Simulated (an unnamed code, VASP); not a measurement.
**One calculation of MoW2C4, two programs**

File INCAR:

```
SYSTEM = MoW2C4
PREC = Accurate
ENCUT = 600
EDIFF = 1E-7
ISMEAR = 0
SIGMA = 0.2
LREAL = .FALSE.
LASPH = .TRUE.
NELM = 120
ALGO = Normal
ISIF = 3
LWAVE = .FALSE.
LCHARG = .FALSE.
GGA = PE
IBRION = 2
NSW = 36
EDIFFG = -0.08
GGA_COMPAT = .FALSE.
NELMIN = 4
```

File KPOINTS:

```
Automatic mesh
0
G
  5 5 5
  0 0 0
```

The input POSCAR:

```
MoW2C4
1.0
   -2.5128031700      2.5128031700      4.8223359800
    2.5128031700     -2.5128031700      4.8223359800
    2.5128031700      2.5128031700     -4.8223359800
Mo W C
1 2 4
Direct
    0.5000000000      0.5000000000      0.0000000000
    0.8121708000      0.8121708000      0.0000000000
    0.1878292000      0.1878292000      0.0000000000
    0.5000000000      0.5000000000      0.5000000000
    0.0000000000      0.0000000000      0.5000000000
    0.5000000000      0.0000000000      0.0000000000
    0.0000000000      0.5000000000      0.0000000000
```

Input for the unnamed code:

```yaml
crystal:
  lattice:
    - [-2.51280317, 2.51280317, 4.82233598]
    - [2.51280317, -2.51280317, 4.82233598]
    - [2.51280317, 2.51280317, -4.82233598]
  atoms:
    - { symbol: Mo, position: [0.5, 0.5, 0.0] }
    - { symbol: W, position: [0.8121708, 0.8121708, 0.0] }
    - { symbol: W, position: [0.1878292, 0.1878292, 0.0] }
    - { symbol: C, position: [0.5, 0.5, 0.5] }
    - { symbol: C, position: [0.0, 0.0, 0.5] }
    - { symbol: C, position: [0.5, 0.0, 0.0] }
    - { symbol: C, position: [0.0, 0.5, 0.0] }
basis:
  ecutwfc: 420
kpoints:
  mp_grid: { grid: [5, 5, 5] }
hamiltonian:
  xc: pbe
scf:
  occupations: { method: gaussian, width: 0.2 }
  lower_state_search: "off"
output:
  forces: true
  stress: true
  eigenvalues: true
relax:
  adjacent_minimum: "off"
  f_tol: 0.08
  max_steps: 16
  cell: { stress_tol: 0.8 }
```

Alike in both runs: task relaxation of cell and atoms; functional PBE; k mesh 5 × 5 × 5; occupations gaussian, width 0.2 eV; no spin polarisation.

```csv
,VASP,unnamed code
version,VASP 6.6.1,unnamed code
potentials or method,"VASP PAW PBE potentials, release 64 (Mo_sv, W_sv, C)","scalar-relativistic, plane waves, PAW"
plane-wave cutoff (eV),600,420
valence electrons in the cell,58,58
```

The unnamed code gave:

```
gap on the k mesh at the Fermi level, each at its own relaxed structure (eV)  : none
relaxed volume (Å³/atom)                                                      : 14.96
relaxed length of the cell vector where the two differ most in proportion (Å) : 5.578
```

Q: Which values does VASP return?

A: gap on the k mesh at the Fermi level, each at its own relaxed structure (eV): none; relaxed volume (Å³/atom): 14.99; relaxed length of the cell vector where the two differ most in proportion (Å): 5.581.

A gap of «none» marks a metal or a gap that the smearing closes.

Spin-orbit coupling is off throughout.

Cost of the runs:

|  | unnamed code | VASP |
| --- | --- | --- |
| wall time | 41 s | not given |
| run on | 1 thread | 1 core |
| processor | Intel Xeon at 2.7 GHz | virtual AMD Turin |
| launch command | `dft run input.yaml --threads 1 --pin off --max-ram 2560MiB --backend cpu --events-out ev --progress --plain --runs-dir out` | `mpirun -np 1 vasp_std > vasp.out` |

Each run was timed once on a shared host, so it is rough. The unnamed code's time covers its whole relaxation, of 8 steps. The unnamed code was a development build. These times show the scale of the cost.
